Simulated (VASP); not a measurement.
Input of a VASP 6.6.1 run:

The input INCAR:

```
  ALGO = Normal
  DIPOL = 0.5 0.5 0.380
  EDIFF = 1E-6
  ENCUT = 400
  GGA = PS
  GGA_COMPAT = F
  IDIPOL = 3
  ISIF = 2
  ISMEAR = 0
  IVDW = 12
  LASPH = T
  LCHARG = T
  LDIPOL = T
  LELF = T
  LREAL = F
  LVACPOTAV = T
  LVHAR = T
  LWAVE = F
  NBANDS = 20
  NELM = 120
  NELMDL = -8
  PREC = Accurate
  SIGMA = 0.04
```

The input KPOINTS:

```
k-points
0
Gamma
  12 12 1
```

POSCAR

```
MoS2
1.0
    3.1489956712      0.0000000000      0.0000000000
   -1.5744978356      2.7271102477      0.0000000000
    0.0000000000      0.0000000000     24.5200000000
S Mo
2 1
Direct
    0.6666666667      0.3333333333      0.3163051859
    0.6666666667      0.3333333333      0.4427793355
    0.3333333333      0.6666666667      0.3795579606
```

Potentials or basis: VASP PAW PBE potentials, release 64 (S, Mo_sv).

Run with:

```bash
$ cat potpaw_PBE.64/S/POTCAR potpaw_PBE.64/Mo_sv/POTCAR > POTCAR
$ mpirun -np 1 vasp_std > vasp.out
```

Question: What does it give for the largest force?

Answer: 0.054 eV/Å.

Question: What does it give for the band gap on the k mesh?

Answer: 1.77 eV, direct.

Question: Predict the dispersion energy per atom.

Answer: -0.245 eV.

Forces in eV/Å, atoms in the order of the input:
```
S    0.000  0.000 -0.042
S    0.000  0.000  0.054
Mo   0.000  0.000 -0.012
```

Caveat: the PAW data sets were made with another functional, which shifts forces and pressure a little.

The PBEsol+D3(BJ) single point behind this (3 atoms in its input) took 3 min of wall time on one MPI rank of Intel Xeon 8259CL. The host was shared with other jobs, which can slow a run.
